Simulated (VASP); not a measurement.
# W (I4/mmm) in VASP: further runs

The runs below take W through single point, with LDA.

Program: VASP 6.6.1. These are calculated values, not measurements. Logs are shortened: lines on timing, memory, paths and dates and some standing lists are left out, and cuts for length are marked.

### Step 1. The cell of the first run

Symmetry: I4/mmm, No. 139, tetragonal system. Conventional cell: a = 2.833 Å, b = 2.833 Å, c = 4.218 Å, α = 90.00°, β = 90.00°, γ = 90.00°. W (site symmetry 4/mmm) has 12 W at 2.83 to 2.91 Å within 3.7 Å.

### Step 2. Single point, LDA (16.93 Å³/atom)

Input file INCAR:

```
PREC = Accurate ; ENCUT = 520
EDIFF = 1E-7 ; ISMEAR = 0
SIGMA = 0.15 ; LREAL = F
LASPH = T ; NELM = 80
ALGO = Fast ; ISIF = 2
LWAVE = F ; LCHARG = F
GGA = CA ; NBANDS = 13
```

Input file KPOINTS:

```
Automatic mesh
0
Gamma
  22 22 22
```

Input file POSCAR:

```
W
1.0
    0.0000000000      2.0034451765      2.1092270818
    2.0034451765      0.0000000000      2.1092270818
    2.0034451765      2.0034451765      0.0000000000
W
1
Direct
    0.0000000000      0.0000000000      0.0000000000
```

Potentials or basis: VASP PAW LDA potentials, release 64 (W_sv).

On the command line:

```bash
> cat potpaw_LDA.64/W_sv/POTCAR > POTCAR
> mpirun -np 1 vasp_std > vasp.out
```

OUTCAR:

```text
PREC = Accurate
   ENCUT = 520
   EDIFF = 1E-7
   ISMEAR = 0
   LREAL = F
   LASPH = T
   NELM = 80
   ISIF = 2
   GGA = CA

 ion  position               nearest neighbor table
   1  0.000  0.000  0.000-

  LATTYP: Found a body centered tetragonal cell.
 ALAT       =     2.8332993401
 C/A-ratio  =     1.4888840385

  Lattice vectors:

 A1 = (  -2.0034451765,   0.0000000000,   2.1092270818)
 A2 = (   2.0034451765,   0.0000000000,   2.1092270818)
 A3 = (   0.0000000000,   2.0034451765,  -2.1092270818)

Analysis of symmetry for initial positions (statically):
=====================================================================
 Subroutine PRICEL returns:
 Original cell was already a primitive cell.

 Routine SETGRP: Setting up the symmetry group for a
 body centered tetragonal supercell.

 Subroutine GETGRP returns: Found 16 space group operations
 (whereof 16 operations were pure point group operations)
 out of a pool of 16 trial point group operations.

The static configuration has the point symmetry D_4h.

Analysis of symmetry for dynamics (positions and initial velocities):
=====================================================================
 Subroutine PRICEL returns:
 Original cell was already a primitive cell.

 Routine SETGRP: Setting up the symmetry group for a
 body centered tetragonal supercell.

 Subroutine GETGRP returns: Found 16 space group operations
 (whereof 16 operations were pure point group operations)
 out of a pool of 16 trial point group operations.

The dynamic configuration has the point symmetry D_4h.

 Subroutine INISYM returns: Found 16 space group operations
 (whereof 16 operations are pure point group operations),
 and found     1 'primitive' translations

----------------------------------------------------------------------------------------

                                     Primitive cell

  volume of cell :      16.9320

  direct lattice vectors                    reciprocal lattice vectors
     0.000000000  2.003445177  2.109227082    -0.249570093  0.249570093  0.237053660
     2.003445177  0.000000000  2.109227082     0.249570093 -0.249570093  0.237053660
     2.003445177  2.003445177  0.000000000     0.249570093  0.249570093 -0.237053660

  length of vectors
[... 86 lines left out ...]
   ISIF   =      2    stress and relaxation
   ISYM   =      2    0-nonsym 1-usesym 2-fastsym
   POTIM  = 0.5000    time-step for ionic-motion
   TEBEG  =    0.0;   TEEND  =   0.0 temperature during run
   PSTRESS=    0.0 pullay stress
   NELECT =      14.0000    total number of electrons
   NUPDOWN=      -1.0000    fix difference up-down
   EMIN   =  10.00;   EMAX   =-10.00  energy-range for DOS
   EFERMI =   0.00;   METHOD = LEGACY
   ISMEAR =     0;   SIGMA  =   0.15  broadening in eV -4-tet -1-fermi 0-gaus
   EFERMI_NEDOS =   21; number of points for ismear=-14 and -15
   IALGO  =     68    algorithm
   IMIX   =      4    mixing-type and parameters
     AMIX     =   0.40;   BMIX     =  1.00
     AMIX_MAG =   1.60;   BMIX_MAG =  1.00
  volume/ion in A,a.u.               =      16.93       114.26
  Fermi-wavevector in a.u.,A,eV,Ry     =   1.536555  2.903668 32.123369  2.361001
  Thomas-Fermi vector in A             =   2.643187
   LORBIT       =      0    0 simple, 1 ext, 2 COOP (PROOUT), +10 PAW based schemes
   GGA     = CA    functional components
   LHFCALC =     F    Hartree Fock is set to
   AEXX    =    0.0000 exact exchange contribution
   IVDW    =     0    specifies the selected vdW correction
   LEPSILON=     F    determine dielectric tensor
   LRPA    =     F    only Hartree local field effects (RPA)
 non-spin polarized calculation
 RMM-DIIS sequential band-by-band and
 Gauss-broadening in eV      SIGMA  =   0.15
  energy-cutoff  :      520.00
  volume of cell :       16.93
 maximum number of plane-waves:       475
 NGX is ok and might be reduce to    24

 number of electron      14.0000002 magnetization

 Free energy of the ion-electron system (eV)
  ---------------------------------------------------
  ext. energy  EPLUGINS =         0.00000000
  ---------------------------------------------------
  free energy    TOTEN  =       -13.56709135 eV

  energy without entropy =      -13.55395597  energy(sigma->0) =      -13.56052366

 E-fermi :   9.9881     XC(G=0): -13.4534

 val. band max:        9.9867424515   @ k =   0.1364  -0.0000   0.0909
 cond. band min:       9.9881756672   @ k =  -0.4545   0.0000   0.1364
 fundamental gap:      0.0014332157
 Fermi energy:         9.9880976054

 k-point     1 :       0.0000    0.0000    0.0000
  band No.  band energies     occupation
      1     -63.3675      2.00000
      2     -27.3134      2.00000
      3     -27.2643      2.00000
      4     -27.2643      2.00000
      5       1.1861      2.00000
      6       8.9496      2.00000
      7       9.6150      1.99956
      8       9.6150      1.99956
      9      11.8015      0.00000
     10      12.7998      0.00000
     11      22.8026      0.00000
     12      26.7532      0.00000
     13      28.3020      0.00000
[... 354 lines left out ...]
  band No.  band energies     occupation
      1     -63.2718      2.00000
      2     -28.3192      2.00000
      3     -27.4917      2.00000
      4     -27.3683      2.00000
      5       4.5949      2.00000
      6       8.7500      2.00000
      7       9.5882      1.99984
      8      10.4001      0.00010
      9      14.3594      0.00000
     10      15.1129      0.00000
     11      19.8057      0.00000
     12      22.6082      0.00000
     13      27.9467      0.00000

 [... further k-points ...]

------------------------ aborting loop because EDIFF is reached ----------------------------------------

  FORCE on cell =-STRESS in cart. coord.  units (eV):
  Direction    XX          YY          ZZ          XY          YZ          ZX
  --------------------------------------------------------------------------------------
  -------------------------------------------------------------------------------------
  Total       -2.4155659     -2.4155659     -1.3016203      0.0000000      0.0000000      0.0000000
  in kB     -228.5710474   -228.5710474   -123.1648102      0.0000000      0.0000000      0.0000000
  external PRESSURE =    -193.4356350 kB  Pullay stress =       0.0000000 kB

 VOLUME and BASIS-vectors are now :
 -----------------------------------------------------------------------------
  energy-cutoff  :      520.00
  volume of cell :       16.93
      direct lattice vectors                 reciprocal lattice vectors
     0.000000000  2.003445177  2.109227082    -0.249570093  0.249570093  0.237053660
     2.003445177  0.000000000  2.109227082     0.249570093 -0.249570093  0.237053660
     2.003445177  2.003445177  0.000000000     0.249570093  0.249570093 -0.237053660

 POSITION                                       TOTAL-FORCE (eV/Angst)
 -----------------------------------------------------------------------------------
      0.00000      0.00000      0.00000        -0.000000      0.000000      0.000000
 -----------------------------------------------------------------------------------
    total drift:                               -0.000000     -0.000000     -0.000000

  FREE ENERGIE OF THE ION-ELECTRON SYSTEM (eV)
  ---------------------------------------------------
  free  energy   TOTEN  =       -13.5670913515 eV

  energy  without entropy=      -13.5539559734  energy(sigma->0) =      -13.56052366
```

OSZICAR:

```text
N       E                     dE             d eps       ncg     rms          rms(c)
DAV:   1     0.838546115745E+02    0.83855E+02   -0.74749E+03 21764   0.121E+03
DAV:   2    -0.125725321139E+02   -0.96427E+02   -0.92849E+02 24149   0.315E+02
DAV:   3    -0.142740258074E+02   -0.17015E+01   -0.16932E+01 24129   0.403E+01
DAV:   4    -0.142817504135E+02   -0.77246E-02   -0.77243E-02 24079   0.300E+00
DAV:   5    -0.142818213483E+02   -0.70935E-04   -0.70934E-04 24459   0.272E-01    0.182E+01
RMM:   6    -0.137040378863E+02    0.57778E+00   -0.47166E-01 23526   0.607E+00    0.701E+00
RMM:   7    -0.135714935312E+02    0.13254E+00   -0.27826E-01 23658   0.460E+00    0.770E-01
RMM:   8    -0.135672953413E+02    0.41982E-02   -0.11237E-02 26737   0.113E+00    0.202E-01
RMM:   9    -0.135670907822E+02    0.20456E-03   -0.15585E-03 26435   0.457E-01    0.219E-02
RMM:  10    -0.135670922885E+02   -0.15064E-05   -0.21245E-04 28095   0.181E-01    0.929E-03
RMM:  11    -0.135670901417E+02    0.21468E-05   -0.43027E-05 27630   0.785E-02    0.385E-03
RMM:  12    -0.135670911403E+02   -0.99857E-06   -0.10686E-05 28601   0.390E-02    0.130E-03
RMM:  13    -0.135670912936E+02   -0.15335E-06   -0.18595E-06 25264   0.164E-02    0.143E-03
RMM:  14    -0.135670913515E+02   -0.57892E-07   -0.58546E-07 20931   0.854E-03
   1 F= -.13567091E+02 E0= -.13560524E+02  d E =-.131354E-01
```

Run time: 1.9 min. Hardware: 1 thread of Intel Xeon Platinum 8488C (Sapphire Rapids), shared host; peak memory 0.27 GiB.

Results:

```
Free energy            : -13.5671 eV
Pressure               : -19.3 GPa
Band gap on the k mesh : zero (bands 7 and 8 overlap by 3.75 eV)
```

Stress tensor (GPa, compression positive):
```
-22.86   0.00   0.00
  0.00 -22.86   0.00
  0.00   0.00 -12.32
```

Caveat: the stress differs along the axes, from -23 to -12 GPa; spin-orbit coupling is left out, which moves the levels of the heavy elements.

### Step 3. Single point, LDA (16.18 Å³/atom)

This run uses another cell than the first one, of 16.18 Å³/atom.

Input file INCAR:

```
ALGO = Fast
EDIFF = 1E-6
ENCUT = 520
ISIF = 2
ISMEAR = 0
LASPH = True
LCHARG = False
LREAL = False
LWAVE = False
NBANDS = 13
NELM = 100
PREC = Accurate
SIGMA = 0.15
```

Input file KPOINTS:

```
k-points
0
Gamma
  22 22 22
```

Input file POSCAR:

```
W
1.0
    0.0000000000      1.9732946315      2.0774845881
    1.9732946315      0.0000000000      2.0774845881
    1.9732946315      1.9732946315      0.0000000000
W
1
Direct
    0.0000000000      0.0000000000      0.0000000000
```

Potentials or basis: VASP PAW LDA potentials, release 64 (W_sv).

On the command line:

```bash
> cat potpaw_LDA.64/W_sv/POTCAR > POTCAR
> mpirun -np 1 vasp_std > vasp.out
```

OUTCAR:

```text
EDIFF = 1E-6
   ENCUT = 520
   ISIF = 2
   ISMEAR = 0
   LASPH = True
   LREAL = False
   NELM = 100
   PREC = Accurate

 ion  position               nearest neighbor table
   1  0.000  0.000  0.000-

  LATTYP: Found a body centered tetragonal cell.
 ALAT       =     2.7906600304
 C/A-ratio  =     1.4888840385

  Lattice vectors:

 A1 = (  -1.9732946315,   0.0000000000,   2.0774845881)
 A2 = (   1.9732946315,   0.0000000000,   2.0774845881)
 A3 = (   0.0000000000,   1.9732946315,  -2.0774845881)

Analysis of symmetry for initial positions (statically):
=====================================================================
 Subroutine PRICEL returns:
 Original cell was already a primitive cell.

 Routine SETGRP: Setting up the symmetry group for a
 body centered tetragonal supercell.

 Subroutine GETGRP returns: Found 16 space group operations
 (whereof 16 operations were pure point group operations)
 out of a pool of 16 trial point group operations.

The static configuration has the point symmetry D_4h.

Analysis of symmetry for dynamics (positions and initial velocities):
=====================================================================
 Subroutine PRICEL returns:
 Original cell was already a primitive cell.

 Routine SETGRP: Setting up the symmetry group for a
 body centered tetragonal supercell.

 Subroutine GETGRP returns: Found 16 space group operations
 (whereof 16 operations were pure point group operations)
 out of a pool of 16 trial point group operations.

The dynamic configuration has the point symmetry D_4h.

 Subroutine INISYM returns: Found 16 space group operations
 (whereof 16 operations are pure point group operations),
 and found     1 'primitive' translations

----------------------------------------------------------------------------------------

                                     Primitive cell

  volume of cell :      16.1790
[... 114 lines left out ...]
   AEXX    =    0.0000 exact exchange contribution
   IVDW    =     0    specifies the selected vdW correction
   LEPSILON=     F    determine dielectric tensor
   LRPA    =     F    only Hartree local field effects (RPA)
 non-spin polarized calculation
 RMM-DIIS sequential band-by-band and
 Gauss-broadening in eV      SIGMA  =   0.15
  energy-cutoff  :      520.00
  volume of cell :       16.18
 maximum number of plane-waves:       452
 NGX is ok and might be reduce to    24

 number of electron      14.0000000 magnetization

 Free energy of the ion-electron system (eV)
  ---------------------------------------------------
  ext. energy  EPLUGINS =         0.00000000
  ---------------------------------------------------
  free energy    TOTEN  =       -13.63124120 eV

  energy without entropy =      -13.61880272  energy(sigma->0) =      -13.62502196

 E-fermi :  10.6172     XC(G=0): -13.7046

 val. band max:       10.6163885186   @ k =   0.2727   0.0909   0.1818
 cond. band min:      10.6173767633   @ k =  -0.1364   0.0000   0.0455
 fundamental gap:      0.0009882447
 Fermi energy:        10.6171661374

 k-point     1 :       0.0000    0.0000    0.0000
  band No.  band energies     occupation
      1     -62.6543      2.00000
      2     -26.5460      2.00000
      3     -26.4924      2.00000
      4     -26.4924      2.00000
      5       1.5788      2.00000
      6       9.5011      2.00000
      7      10.2006      1.99991
      8      10.2006      1.99991
      9      12.5410      0.00000
     10      13.6085      0.00000
     11      23.4859      0.00000
     12      27.5974      0.00000
     13      29.2452      0.00000
[... 354 lines left out ...]
  band No.  band energies     occupation
      1     -62.5366      2.00000
      2     -27.7216      2.00000
      3     -26.7533      2.00000
      4     -26.6125      2.00000
      5       4.9837      2.00000
      6       9.2796      2.00000
      7      10.1662      1.99998
      8      11.1471      0.00000
      9      15.2750      0.00000
     10      16.0804      0.00000
     11      21.0845      0.00000
     12      23.3489      0.00000
     13      29.0970      0.00000

 [... further k-points ...]

------------------------ aborting loop because EDIFF is reached ----------------------------------------

  FORCE on cell =-STRESS in cart. coord.  units (eV):
  Direction    XX          YY          ZZ          XY          YZ          ZX
  --------------------------------------------------------------------------------------
  -------------------------------------------------------------------------------------
  Total       -1.1399099     -1.1399099     -0.0421032      0.0000000     -0.0000000      0.0000000
  in kB     -112.8832339   -112.8832339     -4.1694056      0.0000000     -0.0000000      0.0000000
  external PRESSURE =     -76.6452911 kB  Pullay stress =       0.0000000 kB

 VOLUME and BASIS-vectors are now :
 -----------------------------------------------------------------------------
  energy-cutoff  :      520.00
  volume of cell :       16.18
      direct lattice vectors                 reciprocal lattice vectors
     0.000000000  1.973294631  2.077484588    -0.253383348  0.253383348  0.240675672
     1.973294631  0.000000000  2.077484588     0.253383348 -0.253383348  0.240675672
     1.973294631  1.973294631  0.000000000     0.253383348  0.253383348 -0.240675672

 POSITION                                       TOTAL-FORCE (eV/Angst)
 -----------------------------------------------------------------------------------
      0.00000      0.00000      0.00000        -0.000000      0.000000      0.000000
 -----------------------------------------------------------------------------------
    total drift:                                0.000000      0.000000     -0.000000

  FREE ENERGIE OF THE ION-ELECTRON SYSTEM (eV)
  ---------------------------------------------------
  free  energy   TOTEN  =       -13.6312412014 eV

  energy  without entropy=      -13.6188027161  energy(sigma->0) =      -13.62502196
```

OSZICAR:

```text
N       E                     dE             d eps       ncg     rms          rms(c)
DAV:   1     0.838105133192E+02    0.83811E+02   -0.74493E+03 21774   0.122E+03
DAV:   2    -0.126255320702E+02   -0.96436E+02   -0.92790E+02 24249   0.316E+02
DAV:   3    -0.142915742786E+02   -0.16660E+01   -0.16573E+01 24089   0.399E+01
DAV:   4    -0.142986853681E+02   -0.71111E-02   -0.71107E-02 24354   0.289E+00
DAV:   5    -0.142987471018E+02   -0.61734E-04   -0.61734E-04 24219   0.254E-01    0.197E+01
RMM:   6    -0.137655803641E+02    0.53317E+00   -0.41454E-01 23528   0.576E+00    0.797E+00
RMM:   7    -0.136354939668E+02    0.13009E+00   -0.25845E-01 23721   0.450E+00    0.647E-01
RMM:   8    -0.136313415056E+02    0.41525E-02   -0.10327E-02 26827   0.111E+00    0.188E-01
RMM:   9    -0.136312350574E+02    0.10645E-03   -0.14790E-03 26542   0.455E-01    0.200E-02
RMM:  10    -0.136312424911E+02   -0.74337E-05   -0.17801E-04 28426   0.170E-01    0.952E-03
RMM:  11    -0.136312399607E+02    0.25304E-05   -0.50270E-05 27478   0.852E-02    0.616E-03
RMM:  12    -0.136312410032E+02   -0.10425E-05   -0.11996E-05 24762   0.416E-02    0.139E-03
RMM:  13    -0.136312412014E+02   -0.19823E-06   -0.24235E-06 20198   0.186E-02
   1 F= -.13631241E+02 E0= -.13625022E+02  d E =-.124385E-01
```

Run time: 83 s. Hardware: 1 thread of Intel Xeon Platinum 8488C (Sapphire Rapids), shared host; peak memory 0.27 GiB.

What came out:

| Property | Result |
| --- | --- |
| Free energy | -13.6312 eV |
| Pressure | -7.7 GPa |
| Band gap on the k mesh | zero (bands 7 and 8 overlap by 4.06 eV) |

Caveat: the stress differs along the axes, from -11 to -0 GPa; spin-orbit coupling is left out, which moves the levels of the heavy elements.
